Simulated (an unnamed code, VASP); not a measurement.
## One calculation of HfC, two programs

```xyz
2
Lattice="0.0331 2.5645 2.5174 2.5241 -0.0007 2.5512 2.5041 2.5782 0.0193" Properties=species:S:1:pos:R:3 pbc="T T T"
Hf    0.1527    0.1412    0.1361
C     1.1126    1.1443    1.1359
```

Change from the starting cell: all atoms moved at random (sigma 0.15 Å), cell strained at random (1 %).

Alike in both runs: task single point; functional PBE; k mesh 12 × 12 × 12; occupations gaussian, width 0.05 eV; no spin polarisation.

|  | VASP | unnamed code |
| --- | --- | --- |
| version | VASP 6.6.1 | unnamed code |
| potentials or method | VASP PAW PBE potentials, release 64 (Hf_pv, C) | scalar-relativistic, plane waves, PAW |
| plane-wave cutoff (eV) | 520 | 420 |
| valence electrons in the cell | 14 | 30 |

VASP gave:

* gap on the k mesh at the Fermi level (eV): none
* pressure (GPa): 25.0
* traceless stress, the component that is largest in VASP (GPa): 32.37
* rms of the force components (eV/Å): 8.270

Q: What did the unnamed code give for the same quantities?

A: gap on the k mesh at the Fermi level (eV): none; pressure (GPa): 24.2; traceless stress, the component that is largest in VASP (GPa): 31.49; rms of the force components (eV/Å): 8.083.

Atom by atom the forces differ by 0.187 eV/Å (rms over components). A gap of «none» marks a metal or a gap that the smearing closes. VASP's potentials hold 14 valence electrons a cell and the unnamed code's 30, so a difference there can come from the potentials and not from the codes.

Spin-orbit coupling is off throughout.

Run times:

- unnamed code: 42 s of wall time on 2 threads of an Arm Neoverse N1, started by `dft run input.yaml --threads 2 --pin off --max-ram 2662MiB --backend cpu --events-out ev --progress --plain --runs-dir out`.

Each time is that of a single run on a host shared with other jobs, which can slow it. A time includes anything else that the run computed. The unnamed code was a development build. These times show the scale of the cost.
